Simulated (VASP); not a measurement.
# Ge (R-3) in VASP: a series of runs

Runs on Ge. Level: LDA. Tasks: single point.

Program: VASP 6.6.1. These are calculated values, not measurements. Logs are shortened: lines on timing, memory, paths and dates and some standing lists are left out, and cuts for length are marked.

## 1. The cell of the first run

Symmetry: R-3, No. 148, trigonal system. Conventional cell: a = 10.151 Å, b = 10.151 Å, c = 6.226 Å, α = 90.00°, β = 90.00°, γ = 120.00°. Within 3.4 Å of Ge (site symmetry 3) lie 4 Ge at 2.56 to 2.69 Å. Ge (site symmetry 1) has 4 Ge at 2.56 to 2.62 Å within 3.4 Å.

## 2. Single point, LDA

File INCAR:

```
SYSTEM = Ge
PREC     = Accurate       ! precision mode
ENCUT    = 520            ! plane-wave cutoff, eV
EDIFF    = 1E-7           ! SCF threshold, eV
ISMEAR   = 0              ! smearing method
SIGMA    = 0.15           ! smearing width, eV
LREAL    = .False.        ! projectors in reciprocal space
LASPH    = .True.         ! aspherical terms in the spheres
NELM     = 100            ! most SCF steps
ALGO     = Fast           ! electronic algorithm
ISIF     = 2              ! what is computed and relaxed
LWAVE    = .False.        ! write WAVECAR
LCHARG   = .True.         ! write CHGCAR
GGA      = CA             ! functional
LVHAR    = .True.       
NBANDS   = 66             ! bands
KPAR     = 4
```

File KPOINTS:

```
Automatic mesh
0
Gamma
  9 9 9
  0 0 0
```

File POSCAR:

```
Ge
1.0
    5.0753000000      2.9302258212      2.0754666667
   -5.0753000000      2.9302258212      2.0754666667
    0.0000000000     -5.8604516424      2.0754666667
Ge
8
Direct
    0.7160372198      0.7160372198      0.7160372198
    0.2839627802      0.2839627802      0.2839627802
    0.0289443365      0.7253625346      0.5322921793
    0.5322921793      0.0289443365      0.7253625346
    0.7253625346      0.5322921793      0.0289443365
    0.9710556635      0.2746374654      0.4677078207
    0.4677078207      0.9710556635      0.2746374654
    0.2746374654      0.4677078207      0.9710556635
```

Potentials or basis: VASP PAW LDA potentials, release 64 (Ge_d).

On the command line:

```
> cat potpaw_LDA.64/Ge_d/POTCAR > POTCAR
> mpirun -np 4 vasp_std > vasp.out
```

OUTCAR:

```text
SYSTEM = Ge
   PREC = Accurate
   ENCUT = 520
   EDIFF = 1E-7
   ISMEAR = 0
   LREAL = .False.
   LASPH = .True.
   NELM = 100
   ISIF = 2
   GGA = CA

 ion  position               nearest neighbor table
   1  0.716  0.716  0.716-   5 2.56   3 2.56   4 2.56   2 2.69
   2  0.284  0.284  0.284-   8 2.56   6 2.56   7 2.56   1 2.69
   3  0.029  0.725  0.532-   1 2.56   6 2.57   5 2.62   4 2.62
   4  0.532  0.029  0.725-   1 2.56   7 2.57   3 2.62   5 2.62
   5  0.725  0.532  0.029-   1 2.56   8 2.57   3 2.62   4 2.62
   6  0.971  0.275  0.468-   2 2.56   3 2.57   8 2.62   7 2.62
   7  0.468  0.971  0.275-   2 2.56   4 2.57   6 2.62   8 2.62
   8  0.275  0.468  0.971-   2 2.56   5 2.57   6 2.62   7 2.62

  LATTYP: Found a trigonal (rhomboedric) cell.
 ALAT       =     6.2171098863
 COS(alpha) =    -0.3328348673

  Lattice vectors:

 A1 = (   5.0753000000,   2.9302258212,   2.0754666667)
 A2 = (  -5.0753000000,   2.9302258212,   2.0754666667)
 A3 = (   0.0000000000,  -5.8604516424,   2.0754666667)

Analysis of symmetry for initial positions (statically):
=====================================================================
 Subroutine PRICEL returns:
 Original cell was already a primitive cell.

 Routine SETGRP: Setting up the symmetry group for a
 trigonal (rhombohedral) supercell.

 Subroutine GETGRP returns: Found  6 space group operations
 (whereof  6 operations were pure point group operations)
 out of a pool of 12 trial point group operations.

The static configuration has the point symmetry S_6 .

Analysis of symmetry for dynamics (positions and initial velocities):
=====================================================================
 Subroutine PRICEL returns:
 Original cell was already a primitive cell.

 Routine SETGRP: Setting up the symmetry group for a
 trigonal (rhombohedral) supercell.

 Subroutine GETGRP returns: Found  6 space group operations
 (whereof  6 operations were pure point group operations)
 out of a pool of 12 trial point group operations.

The dynamic configuration has the point symmetry S_6 .

 Subroutine INISYM returns: Found  6 space group operations
 (whereof  6 operations are pure point group operations),
 and found     1 'primitive' translations

----------------------------------------------------------------------------------------

                                     Primitive cell

  volume of cell :     185.1952

  direct lattice vectors                    reciprocal lattice vectors
     5.075300000  2.930225821  2.075466667     0.098516344  0.056878438  0.160606450
    -5.075300000  2.930225821  2.075466667    -0.098516344  0.056878438  0.160606450
     0.000000000 -5.860451642  2.075466667     0.000000000 -0.113756875  0.160606450

  length of vectors
     6.217109886  6.217109886  6.217109886     0.196812242  0.196812242  0.196812242

  position of ions in fractional coordinates (direct lattice)
     0.716037220  0.716037220  0.716037220
     0.283962780  0.283962780  0.283962780
     0.028944336  0.725362535  0.532292179
     0.532292179  0.028944336  0.725362535
     0.725362535  0.532292179  0.028944336
     0.971055664  0.274637465  0.467707821
     0.467707821  0.971055664  0.274637465
     0.274637465  0.467707821  0.971055664

  ion indices of the primitive-cell ions
   primitive index   ion index
                 1           1
                 2           2
                 3           3
                 4           4
                 5           5
                 6           6
                 7           7
                 8           8

----------------------------------------------------------------------------------------

 KPOINTS: Automatic mesh

Automatic generation of k-mesh.
 Grid dimensions read from file:
 generate k-points for:    9    9    9

 Generating k-lattice:

  Cartesian coordinates                     Fractional coordinates (reciprocal lattice)
     0.010946260  0.006319826  0.017845161     0.111111111 -0.000000000  0.000000000
    -0.010946260  0.006319826  0.017845161    -0.000000000  0.111111111  0.000000000
     0.000000000 -0.012639653  0.017845161     0.000000000  0.000000000  0.111111111

  Length of vectors
     0.021868027  0.021868027  0.021868027

  Shift w.r.t. Gamma in fractional coordinates (k-lattice)
     0.000000000  0.000000000  0.000000000

 Subroutine IBZKPT returns following result:
 ===========================================

 Found    125 irreducible k-points:

 Following reciprocal coordinates:
            Coordinates               Weight
  0.000000  0.000000  0.000000      1.000000
  0.111111 -0.000000 -0.000000      6.000000
  0.222222 -0.000000  0.000000      6.000000
  0.333333 -0.000000 -0.000000      6.000000
  0.444444 -0.000000  0.000000      6.000000
  0.111111  0.111111 -0.000000      6.000000
[... 16 lines left out ...]
  0.444444  0.222222 -0.000000      6.000000
 -0.444444  0.000000 -0.222222      6.000000
 [... further k-points ...]
   k-points           NKPTS =    125   k-points in BZ     NKDIM =    125   number of bands    NBANDS=     66
   number of dos      NEDOS =    301   number of ions     NIONS =      8
   total plane-waves  NPLWV = 110592
   dimension x,y,z NGX =    48 NGY =   48 NGZ =   48
   dimension x,y,z NGXF=    96 NGYF=   96 NGZF=   96
   ions per type =               8
   NGX,Y,Z   is equivalent  to a cutoff of  12.84, 12.84, 12.84 a.u.
   NGXF,Y,Z  is equivalent  to a cutoff of  25.67, 25.67, 25.67 a.u.
 SYSTEM =  Ge
   PREC   = accura    normal or accurate (medium, high low for compatibility)
   ISTART =      0    job   : 0-new  1-cont  2-samecut
   ICHARG =      2    charge: 1-file 2-atom 10-const
   ISPIN  =      1    spin polarized calculation?
   LNONCOLLINEAR =      F non collinear calculations
   LSORBIT =      F    spin-orbit coupling
   LASPH  =      T    aspherical Exc in radial PAW
   ENCUT  =  520.0 eV  38.22 Ry    6.18 a.u.  11.56 11.56 11.56*2*pi/ulx,y,z
   NELM   =    100;   NELMIN=  2; NELMDL= -5     # of ELM steps
   EDIFF  = 0.1E-06   stopping-criterion for ELM
   LREAL  =      F    real-space projection
   EDIFFG = 0.1E-05   stopping-criterion for IOM
   NSW    =      0    number of steps for IOM
   IBRION =     -1    ionic relax: 0-MD 1-quasi-New 2-CG
   NFREE  =      0    steps in history (QN), initial steepest desc. (CG)
   ISIF   =      2    stress and relaxation
   ISYM   =      2    0-nonsym 1-usesym 2-fastsym
   POTIM  = 0.5000    time-step for ionic-motion
   TEBEG  =    0.0;   TEEND  =   0.0 temperature during run
   PSTRESS=    0.0 pullay stress
   NELECT =     112.0000    total number of electrons
   NUPDOWN=      -1.0000    fix difference up-down
   EMIN   =  10.00;   EMAX   =-10.00  energy-range for DOS
   EFERMI =   0.00;   METHOD = LEGACY
   ISMEAR =     0;   SIGMA  =   0.15  broadening in eV -4-tet -1-fermi 0-gaus
   EFERMI_NEDOS =   21; number of points for ismear=-14 and -15
   IALGO  =     68    algorithm
   IMIX   =      4    mixing-type and parameters
     AMIX     =   0.40;   BMIX     =  1.00
     AMIX_MAG =   1.60;   BMIX_MAG =  1.00
  volume/ion in A,a.u.               =      23.15       156.22
  Fermi-wavevector in a.u.,A,eV,Ry     =   1.384430  2.616193 26.077545  1.916646
  Thomas-Fermi vector in A             =   2.508935
   LORBIT       =      0    0 simple, 1 ext, 2 COOP (PROOUT), +10 PAW based schemes
   GGA     = CA    functional components
   LHFCALC =     F    Hartree Fock is set to
   AEXX    =    0.0000 exact exchange contribution
   IVDW    =     0    specifies the selected vdW correction
   LEPSILON=     F    determine dielectric tensor
   LRPA    =     F    only Hartree local field effects (RPA)
 non-spin polarized calculation
 RMM-DIIS sequential band-by-band and
 Gauss-broadening in eV      SIGMA  =   0.15
  energy-cutoff  :      520.00
  volume of cell :      185.20
 maximum number of plane-waves:      5017
   NGX = 23   NGY = 23   NGZ = 23

 number of electron     111.9999993 magnetization

 Free energy of the ion-electron system (eV)
  ---------------------------------------------------
  ext. energy  EPLUGINS =         0.00000000
  ---------------------------------------------------
  free energy    TOTEN  =       -39.88443850 eV

  energy without entropy =      -39.86715372  energy(sigma->0) =      -39.87579611

 E-fermi :   4.2159     XC(G=0): -10.3592

 val. band max:        4.2147351539   @ k =   0.4444   0.1111   0.0000
 cond. band min:       4.2321045326   @ k =   0.4444   0.3333   0.3333
 fundamental gap:      0.0173693787
 Fermi energy:         4.2158637157

 k-point     1 :       0.0000    0.0000    0.0000
  band No.  band energies     occupation
      1     -20.4576      2.00000
      2     -20.4576      2.00000
      3     -20.4515      2.00000
      4     -20.4469      2.00000
      5     -20.4469      2.00000
      6     -20.4324      2.00000
[... 58 lines left out ...]
     65       8.8806      0.00000
     66      10.2785      0.00000

 k-point     2 :       0.1111   -0.0000   -0.0000
  band No.  band energies     occupation
      1     -20.4580      2.00000
      2     -20.4569      2.00000
      3     -20.4517      2.00000
      4     -20.4463      2.00000
      5     -20.4456      2.00000
      6     -20.4328      2.00000
[... 58 lines left out ...]
     65       8.9162      0.00000
     66       9.6834      0.00000

 k-point     3 :       0.2222   -0.0000    0.0000
  band No.  band energies     occupation
      1     -20.4588      2.00000
      2     -20.4551      2.00000
      3     -20.4514      2.00000
      4     -20.4451      2.00000
      5     -20.4426      2.00000
      6     -20.4328      2.00000
[... 1438 lines left out ...]
     65       8.2592      0.00000
     66       8.6152      0.00000

 k-point    24 :      -0.4444    0.0000   -0.2222
  band No.  band energies     occupation
      1     -20.4580      2.00000
      2     -20.4537      2.00000
      3     -20.4468      2.00000
      4     -20.4433      2.00000
      5     -20.4376      2.00000
      6     -20.4311      2.00000
[... 58 lines left out ...]
     65       8.4752      0.00000
     66       8.7592      0.00000

 [... further k-points ...]

------------------------ aborting loop because EDIFF is reached ----------------------------------------

  FORCE on cell =-STRESS in cart. coord.  units (eV):
  Direction    XX          YY          ZZ          XY          YZ          ZX
  --------------------------------------------------------------------------------------
  -------------------------------------------------------------------------------------
  Total       -8.1208255     -8.1208255    -11.1455934      0.0000000      0.0000000      0.0000000
  in kB      -70.2555985    -70.2555985    -96.4237362      0.0000002      0.0000000      0.0000000
  external PRESSURE =     -78.9783111 kB  Pullay stress =       0.0000000 kB

 VOLUME and BASIS-vectors are now :
 -----------------------------------------------------------------------------
  energy-cutoff  :      520.00
  volume of cell :      185.20
      direct lattice vectors                 reciprocal lattice vectors
     5.075300000  2.930225821  2.075466667     0.098516344  0.056878438  0.160606450
    -5.075300000  2.930225821  2.075466667    -0.098516344  0.056878438  0.160606450
     0.000000000 -5.860451642  2.075466667     0.000000000 -0.113756875  0.160606450

 POSITION                                       TOTAL-FORCE (eV/Angst)
 -----------------------------------------------------------------------------------
      0.00000      0.00000      4.45833         0.000000     -0.000000     -0.463982
      0.00000      0.00000      1.76807         0.000000      0.000000      0.463982
     -3.53453     -0.90918      2.67029         0.207576     -0.005600     -0.228396
      2.55464     -2.60640      2.67029        -0.098938      0.182567     -0.228396
      0.97989      3.51559      2.67029        -0.108638     -0.176966     -0.228396
      3.53453      0.90918      3.55611        -0.207576      0.005600      0.228396
     -2.55464      2.60640      3.55611         0.098938     -0.182567      0.228396
     -0.97989     -3.51559      3.55611         0.108638      0.176966      0.228396
 -----------------------------------------------------------------------------------
    total drift:                               -0.000000      0.000000      0.000000

  FREE ENERGIE OF THE ION-ELECTRON SYSTEM (eV)
  ---------------------------------------------------
  free  energy   TOTEN  =       -39.8844385012 eV

  energy  without entropy=      -39.8671537154  energy(sigma->0) =      -39.87579611
```

It took 14 min on 4 MPI ranks of Oxide Virtual Turin-like, shared host; peak memory 0.93 GiB.

Results:

| Property | Result |
| --- | --- |
| Free energy | -39.8844 eV |
| Pressure | -7.9 GPa |
| Largest force | 0.464 eV/Å |
| Band gap on the k mesh | zero (bands 56 and 57 overlap by 0.58 eV) |

Forces on the atoms (eV/Å):
```
Ge   0.000  0.000 -0.464
Ge   0.000  0.000  0.464
Ge   0.208 -0.006 -0.228
Ge  -0.099  0.183 -0.228
Ge  -0.109 -0.177 -0.228
Ge  -0.208  0.006  0.228
Ge   0.099 -0.183  0.228
Ge   0.109  0.177  0.228
```

Levels at points of the mesh, in eV from the Fermi level:
```tsv
k point	band 52	band 53	band 54	band 55	band 56	band 57	band 58	band 59	band 60	band 61
(0.00, 0.00, 0.00)	-3.00	-3.00	-0.99	-0.99	-0.43	1.31	1.64	1.64	3.82	3.82
```

Caveat: the cell stands under tension; semilocal functionals underestimate gaps, and a narrow one can read as zero.

(Continued in part 2 of 3.)

The gap in the log of VASP goes by the Fermi energy; the results here count the filled bands.